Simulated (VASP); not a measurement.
# Na (P6_3/mmc) in VASP: a series of runs, part 2 of 2

VASP 6.6.1. The steps go on from the part before.

## 3. Electric field gradients, PBEsol (zz strain of -2 %)

INCAR reads:

```
ALGO = Normal
EDIFF = 1E-8
ENCUT = 400
GGA = PS
GGA_COMPAT = F
ISIF = 2
ISMEAR = -1
LASPH = T
LCHARG = F
LEFG = T
LREAL = F
LWAVE = F
NBANDS = 14
NELM = 120
PREC = Accurate
SIGMA = 0.05
```

KPOINTS reads:

```
k-points
0
Gamma
  13 13 7
```

POSCAR reads:

```
Na
1.0
    3.7670009976      0.0000000000      0.0000000000
   -1.8835004988      3.2623185600      0.0000000000
    0.0000000000      0.0000000000      6.0309200000
Na
2
Direct
    0.3333333333      0.6666666667      0.2500000000
    0.6666666667      0.3333333333      0.7500000000
```

Potentials or basis: VASP PAW PBE potentials, release 64 (Na_pv).

The run is started by

```bash
$ cat potpaw_PBE.64/Na_pv/POTCAR > POTCAR
$ mpirun -np 1 vasp_std > vasp.out
```

OUTCAR:

```text
EDIFF = 1E-8
   ENCUT = 400
   GGA = PS
   ISIF = 2
   ISMEAR = -1
   LASPH = T
   LREAL = F
   NELM = 120
   PREC = Accurate

 ion  position               nearest neighbor table
   1  0.333  0.667  0.250-
   2  0.667  0.333  0.750-

  LATTYP: Found a hexagonal cell.
 ALAT       =     3.7670009976
 C/A-ratio  =     1.6009870992

  Lattice vectors:

 A1 = (   3.7670009976,   0.0000000000,   0.0000000000)
 A2 = (  -1.8835004988,   3.2623185600,   0.0000000000)
 A3 = (   0.0000000000,   0.0000000000,   6.0309200000)

Analysis of symmetry for initial positions (statically):
=====================================================================
 Subroutine PRICEL returns:
 Original cell was already a primitive cell.

 Routine SETGRP: Setting up the symmetry group for a
 hexagonal supercell.

 Subroutine GETGRP returns: Found 24 space group operations
 (whereof 12 operations were pure point group operations)
 out of a pool of 24 trial point group operations.

The static configuration has the point symmetry D_3d.
 The point group associated with its full space group is D_6h.

Analysis of symmetry for dynamics (positions and initial velocities):
=====================================================================
 Subroutine PRICEL returns:
 Original cell was already a primitive cell.

 Routine SETGRP: Setting up the symmetry group for a
 hexagonal supercell.

 Subroutine GETGRP returns: Found 24 space group operations
 (whereof 12 operations were pure point group operations)
 out of a pool of 24 trial point group operations.

The dynamic configuration has the point symmetry D_3d.
 The point group associated with its full space group is D_6h.

 Subroutine INISYM returns: Found 24 space group operations
 (whereof 12 operations are pure point group operations),
 and found     1 'primitive' translations

----------------------------------------------------------------------------------------

                                     Primitive cell

  volume of cell :      74.1149

  direct lattice vectors                    reciprocal lattice vectors
     3.767000998  0.000000000  0.000000000     0.265463163  0.153265229  0.000000000
    -1.883500499  3.262318560  0.000000000     0.000000000  0.306530457  0.000000000
     0.000000000  0.000000000  6.030920000     0.000000000  0.000000000  0.165812181

  length of vectors
     3.767000998  3.767000998  6.030920000     0.306530457  0.306530457  0.165812181

  position of ions in fractional coordinates (direct lattice)
     0.333333333  0.666666667  0.250000000
     0.666666667  0.333333333  0.750000000

  ion indices of the primitive-cell ions
   primitive index   ion index
                 1           1
                 2           2

----------------------------------------------------------------------------------------

 KPOINTS: k-points

Automatic generation of k-mesh.
 Grid dimensions read from file:
[... 82 lines left out ...]
   IALGO  =     38    algorithm
   IMIX   =      4    mixing-type and parameters
     AMIX     =   0.40;   BMIX     =  1.00
     AMIX_MAG =   1.60;   BMIX_MAG =  1.00
  volume/ion in A,a.u.               =      37.06       250.08
  Fermi-wavevector in a.u.,A,eV,Ry     =   0.939324  1.775066 12.004834  0.882330
  Thomas-Fermi vector in A             =   2.066625
   LORBIT       =      0    0 simple, 1 ext, 2 COOP (PROOUT), +10 PAW based schemes
   GGA     = PS    functional components
   LHFCALC =     F    Hartree Fock is set to
   AEXX    =    0.0000 exact exchange contribution
   IVDW    =     0    specifies the selected vdW correction
   LEPSILON=     F    determine dielectric tensor
   LRPA    =     F    only Hartree local field effects (RPA)
 non-spin polarized calculation
  energy-cutoff  :      400.00
  volume of cell :       74.11
 maximum number of plane-waves:      1363
 NGX is ok and might be reduce to    28

 number of electron      14.0000030 magnetization

 Free energy of the ion-electron system (eV)
  ---------------------------------------------------
  ext. energy  EPLUGINS =         0.00000000
  ---------------------------------------------------
  free energy    TOTEN  =        -2.79885397 eV

  energy without entropy =       -2.79058624  energy(sigma->0) =       -2.79472010

 E-fermi :   0.2981     XC(G=0):  -6.5016

 val. band max:        0.2927798412   @ k =   0.3846   0.1538   0.0000
 cond. band min:       0.3163668672   @ k =   0.0769   0.0769   0.1429
 fundamental gap:      0.0235870260
 Fermi energy:         0.2981461976

 k-point     1 :       0.0000    0.0000    0.0000
  band No.  band energies     occupation
      1     -24.5093      2.00000
      2     -24.4770      2.00000
      3     -24.4770      2.00000
      4     -24.4720      2.00000
      5     -24.4720      2.00000
      6     -24.4719      2.00000
      7      -2.9737      2.00000
      8       0.9411      0.00001
      9       1.3941      0.00000
     10      10.1233      0.00000
     11      10.1233      0.00000
     12      10.4705      0.00000
     13      10.4705      0.00000
     14      10.7616      0.00000
[... 377 lines left out ...]
      1     -24.5053      2.00000
      2     -24.4821      2.00000
      3     -24.4786      2.00000
      4     -24.4784      2.00000
      5     -24.4735      2.00000
      6     -24.4728      2.00000
      7      -2.5420      2.00000
      8       0.3971      0.24286
      9       2.7205      0.00000
     10       6.9729      0.00000
     11       8.8046      0.00000
     12       8.9337      0.00000
     13       9.8797      0.00000
     14      11.0628      0.00000

 [... further k-points ...]

------------------------ aborting loop because EDIFF is reached ----------------------------------------

  FORCE on cell =-STRESS in cart. coord.  units (eV):
  Direction    XX          YY          ZZ          XY          YZ          ZX
  --------------------------------------------------------------------------------------
  -------------------------------------------------------------------------------------
  Total       -0.2000113     -0.2000113     -0.0695062      0.0000000      0.0000000      0.0000000
  in kB       -4.3237379     -4.3237379     -1.5025474      0.0000000      0.0000000      0.0000000
  external PRESSURE =      -3.3833411 kB  Pullay stress =       0.0000000 kB

 VOLUME and BASIS-vectors are now :
 -----------------------------------------------------------------------------
  energy-cutoff  :      400.00
  volume of cell :       74.11
      direct lattice vectors                 reciprocal lattice vectors
     3.767000998  0.000000000  0.000000000     0.265463163  0.153265229  0.000000000
    -1.883500499  3.262318560  0.000000000     0.000000000  0.306530457  0.000000000
     0.000000000  0.000000000  6.030920000     0.000000000  0.000000000  0.165812181

 POSITION                                       TOTAL-FORCE (eV/Angst)
 -----------------------------------------------------------------------------------
     -0.00000      2.17488      1.50773        -0.000000     -0.000000      0.000000
      1.88350      1.08744      4.52319         0.000000      0.000000      0.000000
 -----------------------------------------------------------------------------------
    total drift:                                0.000000     -0.000000      0.000000

  FREE ENERGIE OF THE ION-ELECTRON SYSTEM (eV)
  ---------------------------------------------------
  free  energy   TOTEN  =        -2.7988539721 eV

  energy  without entropy=       -2.7905862360  energy(sigma->0) =       -2.79472010

 Electric field gradients (V/A^2)
---------------------------------------------------------------------
 ion       V_xx      V_yy      V_zz      V_xy      V_xz      V_yz
---------------------------------------------------------------------
   1      -0.008    -0.006     0.014     0.002    -0.000     0.000
   2      -0.008    -0.006     0.014     0.002     0.000    -0.000
---------------------------------------------------------------------

 Electric field gradients after diagonalization (V/A^2)
 (convention: |V_zz| > |V_xx| > |V_yy|)
----------------------------------------------------------------------
 ion       V_xx      V_yy      V_zz     asymmetry (V_yy - V_xx)/ V_zz
----------------------------------------------------------------------
   1      -0.009    -0.005     0.014       0.326
   2      -0.009    -0.005     0.014       0.326
----------------------------------------------------------------------

           NMR quadrupolar parameters

 Cq : quadrupolar parameter    Cq=e*Q*V_zz/h
 eta: asymmetry parameters     (V_yy - V_xx)/ V_zz
 Q  : nuclear electric quadrupole moment in mb (millibarn)
----------------------------------------------------------------------
 ion       Cq(MHz)       eta       Q (mb)
----------------------------------------------------------------------
   1       0.000       0.326       1.000
   2       0.000       0.326       1.000
----------------------------------------------------------------------
```

OSZICAR:

```text
N       E                     dE             d eps       ncg     rms          rms(c)
DAV:   1     0.938489160899E+02    0.93849E+02   -0.68473E+03  2368   0.804E+02
DAV:   2     0.104817364415E+01   -0.92801E+02   -0.91737E+02  2490   0.255E+02
DAV:   3    -0.275109969356E+01   -0.37993E+01   -0.37965E+01  3006   0.600E+01
DAV:   4    -0.280161837661E+01   -0.50519E-01   -0.50517E-01  2688   0.757E+00
DAV:   5    -0.280269935897E+01   -0.10810E-02   -0.10810E-02  2964   0.112E+00    0.322E-01
DAV:   6    -0.279972078101E+01    0.29786E-02   -0.47314E-03  2844   0.105E+00    0.199E-01
DAV:   7    -0.279894294092E+01    0.77784E-03   -0.42987E-03  2970   0.868E-01    0.651E-02
DAV:   8    -0.279885368020E+01    0.89261E-04   -0.45933E-04  2982   0.376E-01    0.463E-03
DAV:   9    -0.279885419574E+01   -0.51553E-06   -0.46588E-06  2898   0.260E-02    0.179E-03
DAV:  10    -0.279885393117E+01    0.26456E-06   -0.31239E-07  2994   0.894E-03    0.215E-04
DAV:  11    -0.279885395744E+01   -0.26268E-07   -0.14495E-08  1746   0.174E-03    0.115E-04
DAV:  12    -0.279885397279E+01   -0.15344E-07   -0.51859E-09  1494   0.119E-03    0.119E-05
DAV:  13    -0.279885397207E+01    0.71964E-09   -0.94740E-10  1470   0.471E-04
   1 F= -.27988540E+01 E0= -.27947201E+01  d E =-.826774E-02
```

It took 48 s on 1 thread of Intel Xeon 8481C, shared host; peak memory 0.19 GiB.

Results:

```yaml
Free_energy: -2.7989 eV
Pressure: -0.3 GPa
Band_gap_on_the_k_mesh: zero (bands 7 and 8 overlap by 3.30 eV)
Largest_electric_field_gradient_by_atom: under 0.05 V/Å² on every atom
```

Stress tensor (GPa, compression positive):
```
-0.43  0.00  0.00
 0.00 -0.43  0.00
 0.00  0.00 -0.15
```

Levels at points of the mesh, in eV from the Fermi level:
```tsv
k point	band 3	band 4	band 5	band 6	band 7	band 8	band 9	band 10	band 11	band 12
(0.00, 0.00, 0.00)	-24.78	-24.77	-24.77	-24.77	-3.27	0.64	1.10	9.83	9.83	10.17
```

Caveat: the cell differs from its parent crystal (zz strain of -2 %); the PAW data sets were made with another functional, which shifts forces and pressure a little.

The gap in the log of VASP goes by the Fermi energy; the results here count the filled bands.